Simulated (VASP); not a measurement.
# Zn4S3O (P1) in VASP: relaxation of cell and atoms with PBE

Aim: the relaxation of cell and atoms of Zn4S3O with PBE.

All numbers are computed with VASP 6.6.1; they aren't measurements. Logs are shortened: lines on timing, memory, paths and dates and some standing lists are left out, and cuts for length are marked.

### Step 1. The cell of the first run

The typed cell holds 8 atoms: a = 3.683 Å, b = 3.636 Å, c = 10.298 Å, α = 90.52°, β = 90.02°, γ = 89.67°.

### Step 2. Relaxation of cell and atoms, PBE

The input, INCAR:

```
PREC = Accurate ; ENCUT = 600
EDIFF = 1E-7 ; ISMEAR = 0
SIGMA = 0.1 ; LREAL = F
LASPH = T ; NELM = 120
ALGO = Normal ; ISIF = 3
LWAVE = F ; LCHARG = F
GGA = PE ; IBRION = 2
NSW = 80 ; EDIFFG = -0.025
GGA_COMPAT = F ; NELMIN = 4
```

The input, KPOINTS:

```
regular mesh
0
Gamma
  4 4 2
```

The input, POSCAR:

```
Zn4S3O
1.0
    3.6825861177      0.0105310386     -0.0006617731
    0.0105310386      3.6359592709     -0.0167853313
   -0.0018212468     -0.0461944333     10.2977859232
Zn S O
4 3 1
Direct
    0.5230422356      0.9966484581      0.5760569919
   -0.0276835750      0.5286199840      0.8738482744
    0.4741801345     -0.0001886532      0.1308158443
   -0.0156276689      0.5146344119      0.4189450855
   -0.0157434908      0.9758602296      0.7240088327
    0.5298379624      0.5217826615      0.0032788977
    0.0093800863      0.9876769669      0.2754088248
    0.5226143159      0.4749659412      0.4976372485
```

Potentials or basis: VASP PAW PBE potentials, release 64 (Zn, S, O).

Launch:

```bash
cat potpaw_PBE.64/Zn/POTCAR potpaw_PBE.64/S/POTCAR potpaw_PBE.64/O/POTCAR > POTCAR
mpirun -np 1 vasp_std > vasp.out
```

OUTCAR:

```text
PREC = Accurate
   ENCUT = 600
   EDIFF = 1E-7
   ISMEAR = 0
   LREAL = F
   LASPH = T
   NELM = 120
   ISIF = 3
   GGA = PE
   IBRION = 2
   NSW = 80
   EDIFFG = -0.025
   NELMIN = 4

 ion  position               nearest neighbor table
   1  0.523  0.997  0.576-   8 1.92   8 2.05   5 2.28   5 2.50   4 2.91   4 3.02
   2  0.972  0.529  0.874-   6 2.11   5 2.25   6 2.45   5 2.52
   3  0.474  1.000  0.131-   6 2.18   7 2.27   6 2.33   7 2.47
   4  0.984  0.515  0.419-   8 1.89   8 2.15   7 2.28   7 2.41   1 2.91   1 3.02
   5  0.984  0.976  0.724-   2 2.25   1 2.28   1 2.50   2 2.52
   6  0.530  0.522  0.003-   2 2.11   3 2.18   3 2.33   2 2.45
   7  0.009  0.988  0.275-   3 2.27   4 2.28   4 2.41   3 2.47
   8  0.523  0.475  0.498-   4 1.89   1 1.92   1 2.05   4 2.15

  LATTYP: Found a triclinic cell.
 ALAT       =     3.6360132659
 B/A-ratio  =     2.8321925531
 C/A-ratio  =     1.0128129260
 COS(alpha) =     0.0003693844
 COS(beta)  =     0.0057567638
 COS(gamma) =     0.0091026255

  Lattice vectors:

 A1 = (  -0.0105310386,  -3.6359592709,   0.0167853313)
 A2 = (  -0.0018212468,  -0.0461944333,  10.2977859232)
 A3 = (  -3.6825861177,  -0.0105310386,   0.0006617731)

Analysis of symmetry for initial positions (statically):
=====================================================================
 Subroutine PRICEL returns:
 Original cell was already a primitive cell.

 Routine SETGRP: Setting up the symmetry group for a
 triclinic supercell.

 Subroutine GETGRP returns: Found  1 space group operations
 (whereof  1 operations were pure point group operations)
 out of a pool of  2 trial point group operations.

The static configuration has the point symmetry C_1 .

Analysis of symmetry for dynamics (positions and initial velocities):
=====================================================================
 Subroutine PRICEL returns:
 Original cell was already a primitive cell.

 Routine SETGRP: Setting up the symmetry group for a
 triclinic supercell.

 Subroutine GETGRP returns: Found  1 space group operations
 (whereof  1 operations were pure point group operations)
 out of a pool of  2 trial point group operations.

The dynamic configuration has the point symmetry C_1 .

 Subroutine INISYM returns: Found  1 space group operations
 (whereof  1 operations are pure point group operations),
 and found     1 'primitive' translations

----------------------------------------------------------------------------------------

                                     Primitive cell

  volume of cell :     137.8806

  direct lattice vectors                    reciprocal lattice vectors
     3.682586118  0.010531039 -0.000661773     0.271550557 -0.000786302  0.000044499
     0.010531039  3.635959271 -0.016785331    -0.000786302  0.275038556  0.001233646
    -0.001821247 -0.046194433 10.297785923     0.000016169  0.000448261  0.097110267

  length of vectors
     3.682601235  3.636013266 10.297889695     0.271551699  0.275042447  0.097111303

  position of ions in fractional coordinates (direct lattice)
     0.523042236  0.996648458  0.576056992
     0.972316425  0.528619984  0.873848274
     0.474180135  0.999811347  0.130815844
     0.984372331  0.514634412  0.418945085
     0.984256509  0.975860230  0.724008833
     0.529837962  0.521782661  0.003278898
     0.009380086  0.987676967  0.275408825
     0.522614316  0.474965941  0.497637248

  ion indices of the primitive-cell ions
   primitive index   ion index
                 1           1
                 2           2
                 3           3
                 4           4
                 5           5
                 6           6
                 7           7
                 8           8

----------------------------------------------------------------------------------------

 KPOINTS: regular mesh

Automatic generation of k-mesh.
 Grid dimensions read from file:
 generate k-points for:    4    4    2

 Generating k-lattice:

  Cartesian coordinates                     Fractional coordinates (reciprocal lattice)
     0.067887639 -0.000196576  0.000011125     0.250000000  0.000000000  0.000000000
    -0.000196576  0.068759639  0.000308411    -0.000000000  0.250000000  0.000000000
     0.000008085  0.000224130  0.048555133     0.000000000  0.000000000  0.500000000

  Length of vectors
     0.067887925  0.068760612  0.048555651

  Shift w.r.t. Gamma in fractional coordinates (k-lattice)
     0.000000000  0.000000000  0.000000000

 Subroutine IBZKPT returns following result:
 ===========================================

 Found     20 irreducible k-points:

 Following reciprocal coordinates:
            Coordinates               Weight
  0.000000  0.000000  0.000000      1.000000
  0.250000  0.000000  0.000000      2.000000
  0.500000  0.000000  0.000000      1.000000
 -0.000000  0.250000  0.000000      2.000000
  0.250000  0.250000 -0.000000      2.000000
  0.500000  0.250000  0.000000      2.000000
[... 12 lines left out ...]
  0.250000  0.500000  0.500000      2.000000
  0.500000  0.500000  0.500000      1.000000
   k-points           NKPTS =     20   k-points in BZ     NKDIM =     20   number of bands    NBANDS=     43
   number of dos      NEDOS =    301   number of ions     NIONS =      8
   total plane-waves  NPLWV =  75600
   dimension x,y,z NGX =    30 NGY =   30 NGZ =   84
   dimension x,y,z NGXF=    60 NGYF=   60 NGZF=  168
   ions per type =               4   3   1
   NGX,Y,Z   is equivalent  to a cutoff of  13.54, 13.72, 13.56 a.u.
   NGXF,Y,Z  is equivalent  to a cutoff of  27.09, 27.43, 27.12 a.u.
 SYSTEM =  unknown system
   PREC   = accura    normal or accurate (medium, high low for compatibility)
   ISTART =      0    job   : 0-new  1-cont  2-samecut
   ICHARG =      2    charge: 1-file 2-atom 10-const
   ISPIN  =      1    spin polarized calculation?
   LNONCOLLINEAR =      F non collinear calculations
   LSORBIT =      F    spin-orbit coupling
   LASPH  =      T    aspherical Exc in radial PAW
   ENCUT  =  600.0 eV  44.10 Ry    6.64 a.u.   7.36  7.26 20.57*2*pi/ulx,y,z
   NELM   =    120;   NELMIN=  4; NELMDL= -5     # of ELM steps
   EDIFF  = 0.1E-06   stopping-criterion for ELM
   LREAL  =      F    real-space projection
   EDIFFG = -.3E-01   stopping-criterion for IOM
   NSW    =     80    number of steps for IOM
   IBRION =      2    ionic relax: 0-MD 1-quasi-New 2-CG
   NFREE  =      1    steps in history (QN), initial steepest desc. (CG)
   ISIF   =      3    stress and relaxation
   ISYM   =      2    0-nonsym 1-usesym 2-fastsym
   POTIM  = 0.5000    time-step for ionic-motion
   TEBEG  =    0.0;   TEEND  =   0.0 temperature during run
   PSTRESS=    0.0 pullay stress
   NELECT =      72.0000    total number of electrons
   NUPDOWN=      -1.0000    fix difference up-down
   EMIN   =  10.00;   EMAX   =-10.00  energy-range for DOS
   EFERMI =   0.00;   METHOD = LEGACY
   ISMEAR =     0;   SIGMA  =   0.10  broadening in eV -4-tet -1-fermi 0-gaus
   EFERMI_NEDOS =   21; number of points for ismear=-14 and -15
   IALGO  =     38    algorithm
   IMIX   =      4    mixing-type and parameters
     AMIX     =   0.40;   BMIX     =  1.00
     AMIX_MAG =   1.60;   BMIX_MAG =  1.00
  volume/ion in A,a.u.               =      17.24       116.31
  Fermi-wavevector in a.u.,A,eV,Ry     =   1.318311  2.491247 23.646169  1.737944
  Thomas-Fermi vector in A             =   2.448290
   LORBIT       =      0    0 simple, 1 ext, 2 COOP (PROOUT), +10 PAW based schemes
   GGA     = PE    functional components
   LHFCALC =     F    Hartree Fock is set to
   AEXX    =    0.0000 exact exchange contribution
   IVDW    =     0    specifies the selected vdW correction
   LEPSILON=     F    determine dielectric tensor
   LRPA    =     F    only Hartree local field effects (RPA)
 conjugate gradient relaxation of ions
 non-spin polarized calculation
 Gauss-broadening in eV      SIGMA  =   0.10
  energy-cutoff  :      600.00
  volume of cell :      137.88
 maximum number of plane-waves:      4638
 NGX is ok and might be reduce to    30

--------------------------------------- Ionic step        1  -------------------------------------------

 number of electron      71.9999990 magnetization

 Free energy of the ion-electron system (eV)
  ---------------------------------------------------
  ext. energy  EPLUGINS =         0.00000000
  ---------------------------------------------------
  free energy    TOTEN  =       -28.07948978 eV

  energy without entropy =      -28.07948978  energy(sigma->0) =      -28.07948978

 E-fermi :   2.8942     XC(G=0): -10.0242

 val. band max:        2.4030543467   @ k =   0.0000   0.0000   0.0000
 cond. band min:       3.4934464769   @ k =   0.0000   0.0000   0.0000
 fundamental gap:      1.0903921302
 Fermi energy:         2.8941546812

 k-point     1 :       0.0000    0.0000    0.0000
  band No.  band energies     occupation
      1     -15.8188      2.00000
      2     -11.2145      2.00000
      3     -10.1352      2.00000
      4      -9.8689      2.00000
      5      -4.6691      2.00000
      6      -4.3900      2.00000
[... 1028 lines left out ...]
  FREE ENERGIE OF THE ION-ELECTRON SYSTEM (eV)
  ---------------------------------------------------
  free  energy   TOTEN  =       -28.7082815395 eV

  energy  without entropy=      -28.7082815395  energy(sigma->0) =      -28.70828154

[... ionic steps 4 to 13 ...]

--------------------------------------- Ionic step       14  -------------------------------------------

 number of electron      72.0000013 magnetization

------------------------ aborting loop because EDIFF is reached ----------------------------------------

  FORCE on cell =-STRESS in cart. coord.  units (eV):
  Direction    XX          YY          ZZ          XY          YZ          ZX
  --------------------------------------------------------------------------------------
  -------------------------------------------------------------------------------------
  Total        0.0051981      0.0660603      0.0481774      0.0052786     -0.0467190      0.0212664
  in kB        0.0580674      0.7379489      0.5381819      0.0589665     -0.5218902      0.2375634
  external PRESSURE =       0.4447327 kB  Pullay stress =       0.0000000 kB
[... 69 lines left out ...]
  energy  without entropy=      -28.9410541570  energy(sigma->0) =      -28.94105416

--------------------------------------- Ionic step       16  -------------------------------------------

 number of electron      72.0000036 magnetization

 Free energy of the ion-electron system (eV)
  ---------------------------------------------------
  ext. energy  EPLUGINS =         0.00000000
  ---------------------------------------------------
  free energy    TOTEN  =       -28.94147701 eV

  energy without entropy =      -28.94147701  energy(sigma->0) =      -28.94147701

 E-fermi :   2.3531     XC(G=0):  -9.8258

 val. band max:        1.8746812059   @ k =   0.0000   0.0000   0.0000
 cond. band min:       3.2309388086   @ k =   0.0000   0.0000   0.0000
 fundamental gap:      1.3562576026
 Fermi energy:         2.3531020302

 k-point     1 :       0.0000    0.0000    0.0000
  band No.  band energies     occupation
      1     -15.2251      2.00000
      2     -11.0528      2.00000
      3     -10.6502      2.00000
      4     -10.2223      2.00000
      5      -4.4978      2.00000
      6      -4.4592      2.00000
[... 944 lines left out ...]
  FREE ENERGIE OF THE ION-ELECTRON SYSTEM (eV)
  ---------------------------------------------------
  free  energy   TOTEN  =       -28.9414770123 eV

  energy  without entropy=      -28.9414770123  energy(sigma->0) =      -28.94147701

 reached required accuracy - stopping structural energy minimisation
```

Wall time 18 min (1 thread of Oxide Virtual Turin-like, shared host); peak memory 0.31 GiB.

What came out:

- Free energy: -28.9415 eV
- Relaxed volume: 17.95 Å³/atom
- Relaxed cell: a = 3.743 Å, b = 3.745 Å, c = 10.242 Å, α = 90.02°, β = 90.01°, γ = 90.00°
- Space group after relaxing (to 0.1 Å): P-4m2 (No. 115)
- Energy gained by relaxing: 107.7 meV/atom
- Ionic steps: 16
- Pressure after relaxing: 0.0 GPa
- Largest force after relaxing: 0.024 eV/Å
- Band gap on the k mesh: 1.36 eV

Forces in eV/Å, atoms in the order of the input:
```
Zn   0.004  0.012 -0.020
Zn   0.006  0.004  0.005
Zn   0.005 -0.012  0.002
Zn  -0.009  0.006  0.001
S   -0.012 -0.014  0.006
S   -0.003 -0.007  0.014
S    0.014  0.009  0.003
O   -0.005  0.001 -0.011
```

Step by step:
| step | energy change (eV) | largest force (eV/Å) | pressure (GPa) | volume (Å³) |
| --- | --- | --- | --- | --- |
| 1 | 0.0000 | 2.4071 | 5.57 | 137.88 |
| 2 | -0.6245 | 0.6493 | -3.11 | 150.13 |
| 3 | -0.6288 | 0.7077 | -2.51 | 148.89 |
| 4 | -0.7954 | 0.4505 | -0.61 | 144.62 |
| 5 | -0.8252 | 0.2739 | 0.82 | 142.07 |
| 6 | -0.8474 | 0.2196 | 0.05 | 143.35 |
| 7 | -0.8485 | 0.2060 | -0.13 | 143.70 |
| 8 | -0.8553 | 0.1099 | -0.08 | 143.61 |
| 9 | -0.8576 | 0.1333 | -0.03 | 143.51 |
| 10 | -0.8597 | 0.0575 | 0.04 | 143.38 |
| 11 | -0.8599 | 0.0625 | 0.07 | 143.33 |
| 12 | -0.8607 | 0.0467 | -0.05 | 143.54 |
| 13 | -0.8608 | 0.0404 | -0.10 | 143.66 |
| 14 | -0.8615 | 0.0322 | 0.04 | 143.42 |
| 15 | -0.8616 | 0.0322 | 0.11 | 143.31 |
| 16 | -0.8620 | 0.0239 | -0.04 | 143.58 |

Final structure:
```
Zn S O
1.0
     3.74342    0.00010    0.00057
     0.00001    3.74474   -0.00005
    -0.00303   -0.00378   10.24240
Zn S O
4 3 1
Direct
  0.50113 0.99759 0.59145
  0.99932 0.50133 0.86269
  0.49781 0.00265 0.13693
  0.00182 0.49807 0.40895
  0.00125 0.00129 0.72664
  0.49948 0.50210 0.99972
  0.99812 0.99839 0.27331
  0.50107 0.49859 0.50031
```

Caveat: the k points lie up to 0.42 Å⁻¹ apart in the final cell.
